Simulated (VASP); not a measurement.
Here is a VASP 6.6.1 calculation.

The input INCAR:

```
SYSTEM = Rh
PREC     = Accurate       ! precision mode
ENCUT    = 520            ! plane-wave cutoff, eV
EDIFF    = 1E-6           ! SCF threshold, eV
ISMEAR   = 0              ! smearing method
SIGMA    = 0.15           ! smearing width, eV
LREAL    = .False.        ! projectors in reciprocal space
LASPH    = .True.         ! aspherical terms in the spheres
NELM     = 80             ! most SCF steps
ALGO     = Fast           ! electronic algorithm
ISIF     = 2              ! what is computed and relaxed
LWAVE    = .False.        ! write WAVECAR
LCHARG   = .False.        ! write CHGCAR
GGA      = PS             ! functional
NBANDS   = 22             ! bands
```

The input KPOINTS:

```
Automatic mesh
0
Gamma
  24 24 14
  0 0 0
```

The input POSCAR:

```
Rh
1.0
    2.6887360850      0.0000000000      0.1512414048
   -1.3443680425      2.3285137537     -0.0756207024
    0.2435073887      0.0000000000      4.3290202437
Rh
2
Direct
    0.6666666667      0.3333333333      0.7500000000
    0.3333333333      0.6666666667      0.2500000000
```

Potentials or basis: VASP PAW PBE potentials, release 64 (Rh_pv).

Command:

```sh
$ cat potpaw_PBE.64/Rh_pv/POTCAR > POTCAR
$ mpirun -np 1 vasp_std > vasp.out
```

What does it give for the largest force?

0.203 eV/Å.

Estimate the pressure.

2.9 GPa.

Stress tensor (GPa, compression positive):
```
 2.17  0.00 -9.60
 0.00  0.37  0.00
-9.60  0.00  6.01
```

Caveat: the cell differs from its parent crystal (strain +0.1125 x Voigt [0, 0, 0, 0, 1, 0]); the stress differs along the axes, from 0 to 6 GPa; the PAW data sets were made with another functional, which shifts forces and pressure a little.

Cost: the PBEsol single point behind this (2 atoms in its input) took 5.9 min of wall time on one MPI rank of Intel Xeon 6975P-C (Granite Rapids). The host was shared with other jobs, which can slow a run.
